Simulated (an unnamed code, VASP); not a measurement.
# InGaTe3: VASP beside the unnamed code

File INCAR:

```
SYSTEM = InGaTe3
  ALGO = Normal
  EDIFF = 1E-7
  ENCUT = 520
  GGA = PE
  ISIF = 2
  ISMEAR = 0
  LASPH = .True.
  LCHARG = .False.
  LREAL = .False.
  LWAVE = .False.
  NBANDS = 30
  NELM = 60
  PREC = Accurate
  SIGMA = 0.1
```

KPOINTS

```
k-points
0
Gamma
  6 6 4
  0 0 0
```

File POSCAR:

```
InGaTe3
1.0
    5.4805701700      0.0000000000      0.0000000000
   -2.7402850900      4.7463129900      0.0000000000
    0.0000000000      0.0000000000      5.8690463600
In Ga Te
1 1 3
Direct
    0.0000000000      0.0000000000      0.0000000000
    0.0000000000      0.0000000000      0.5000000000
    0.5000000000      0.0000000000      0.5000000000
    0.0000000000      0.5000000000      0.5000000000
    0.5000000000      0.5000000000      0.5000000000
```

Input for the unnamed code:

```yaml
crystal:
  lattice:
    - [5.48057017, 0.0, 0.0]
    - [-2.74028509, 4.74631299, 0.0]
    - [0.0, 0.0, 5.86904636]
  atoms:
    - { symbol: In, position: [0.0, 0.0, 0.0] }
    - { symbol: Ga, position: [0.0, 0.0, 0.5] }
    - { symbol: Te, position: [0.5, 0.0, 0.5] }
    - { symbol: Te, position: [0.0, 0.5, 0.5] }
    - { symbol: Te, position: [0.5, 0.5, 0.5] }
basis:
  ecutwfc: 420
kpoints:
  mp_grid: { grid: [6, 6, 4] }
hamiltonian:
  xc: pbe
scf:
  occupations: { method: gaussian, width: 0.1 }
  lower_state_search: "off"
output:
  forces: true
  stress: true
  eigenvalues: true
```

Alike in both runs: task single point; functional PBE; k mesh 6 × 6 × 4; occupations gaussian, width 0.1 eV; no spin polarisation.

|  | VASP | unnamed code |
| --- | --- | --- |
| version | VASP 6.6.1 | unnamed code |
| potentials or method | VASP PAW PBE potentials, release 64 (In_d, Ga_d, Te) | scalar-relativistic, plane waves, PAW |
| plane-wave cutoff (eV) | 520 | 420 |
| valence electrons in the cell | 44 | 74 |

```tsv
	VASP	unnamed code	unnamed code less VASP
gap on the k mesh at the Fermi level (eV)	none	none	-
pressure (GPa)	21.3	21.2	-0.12
traceless stress, the component that is largest in VASP (GPa)	-22.73	-22.60	+0.123
```

A gap of «none» marks a metal or a gap that the smearing closes. With one functional, cell and mesh, what is left measures potentials, basis and numerics. VASP's potentials hold 44 valence electrons a cell and the unnamed code's 74, so a difference there can come from the potentials and not from the codes.

Spin-orbit coupling is off throughout.

Time and hardware:

|  | VASP | unnamed code |
| --- | --- | --- |
| wall time | not given | 3.6 s |
| run on | 1 core | 1 thread |
| processor | Intel Xeon 6975P-C (Granite Rapids) | AMD EPYC 9R45 (Zen 5) |
| launch command | `mpirun -np 1 vasp_std > vasp.out` | `dft run input.yaml --threads 1 --pin off --max-ram 2560MiB --backend cpu --events-out ev --progress --plain --runs-dir out` |

Each run was timed once on a host shared with other jobs, which can slow it. A time includes anything else that the run computed. The unnamed code was a development build.
